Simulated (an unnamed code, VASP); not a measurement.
## One calculation of ZrB, two programs

The input INCAR:

```
SYSTEM = ZrB
PREC = Accurate
ENCUT = 600
EDIFF = 1E-7
ISMEAR = -1
SIGMA = 0.05
LREAL = .FALSE.
LASPH = .TRUE.
NELM = 150
ALGO = Normal
ISIF = 3
LWAVE = .FALSE.
LCHARG = .FALSE.
LMAXMIX = 4
LDAU = .TRUE.
LDAUTYPE = 2
LDAUL = 2 -1
LDAUU = 4 0
LDAUJ = 0 0
LDAUPRINT = 1
IBRION = 2
NSW = 60
EDIFFG = -0.01
```

Contents of KPOINTS:

```
regular mesh
0
G
  10 10 10
  0 0 0
```

Contents of POSCAR:

```
ZrB
1.0
    0.0000000000      2.3250000000      2.3250000000
    2.3250000000      0.0000000000      2.3250000000
    2.3250000000      2.3250000000      0.0000000000
Zr B
1 1
Direct
    0.0000000000      0.0000000000      0.0000000000
    0.5000000000      0.5000000000      0.5000000000
```

File input.yaml:

```yaml
crystal:
  lattice:
    - [0.0, 2.325, 2.325]
    - [2.325, 0.0, 2.325]
    - [2.325, 2.325, 0.0]
  atoms:
    - { symbol: Zr, position: [0.0, 0.0, 0.0] }
    - { symbol: B, position: [0.5, 0.5, 0.5] }
hamiltonian:
  xc: lda
  pseudopotentials: { kind: paw }
  hubbard: { sites: [{ species: Zr, l: d, u_eff: 4.0 }] }
kpoints:
  mp_grid: { grid: [10, 10, 10] }
scf:
  occupations: { method: fermi_dirac, width: 0.05 }
output:
  forces: true
  stress: true
  eigenvalues: true
relax:
  f_tol: 0.01
  max_steps: 40
  cell: { stress_tol: 0.05 }
```

Alike in both runs: task relaxation of cell and atoms; functional LDA; k mesh 10 × 10 × 10; occupations fermi-dirac, width 0.05 eV; no spin polarisation; Hubbard terms Zr d U = 4.0 eV.

```csv
,VASP,unnamed code
version,VASP 6.6.1,unnamed code
potentials or method,"VASP PAW LDA potentials, release 64 (Zr_sv, B)",unnamed-code PAW
plane-wave cutoff (eV),600,420
valence electrons in the cell,15,15
```

The unnamed code gave:

- gap on the k mesh at the Fermi level, each at its own relaxed structure (eV): none
- relaxed volume (Å³/atom): 14.56
- relaxed cell length with the largest relative difference (Å): 3.453

Question: Estimate VASP's values.

Answer: gap on the k mesh at the Fermi level, each at its own relaxed structure (eV): none; relaxed volume (Å³/atom): 14.88; relaxed cell length with the largest relative difference (Å): 3.478.

LDA's correlation is that of Perdew and Zunger in VASP and of Perdew and Wang (1992) in the unnamed code. The programs project onto different local orbitals, so the same U acts differently, and such runs can settle in different states. A gap of «none» marks a metal or a gap that the smearing closes.

Noted on VASP's run: the volume moved by over 15 %. Noted on the unnamed code's run: the volume moved by over 15 %; the plane-wave basis is chosen anew once the cell has moved, so the energies of steps on either side of that aren't comparable.

Cost of the runs:

|  | VASP | unnamed code |
| --- | --- | --- |
| wall time | not given | 5.2 s |
| run on | 1 core | 2 threads |
| processor | Intel Xeon 8259CL | Arm Neoverse V2 |
| launch command | `mpirun -np 1 vasp_std > vasp.out` | `dft run input.yaml --threads 2 --pin off --max-ram 5632MiB --backend cpu --events-out ev --progress --plain --runs-dir out` |

Each run was timed once on a shared host, so it is rough. The unnamed code's time covers its whole relaxation, of 7 steps. The unnamed code was a development build. These times show the scale of the cost.
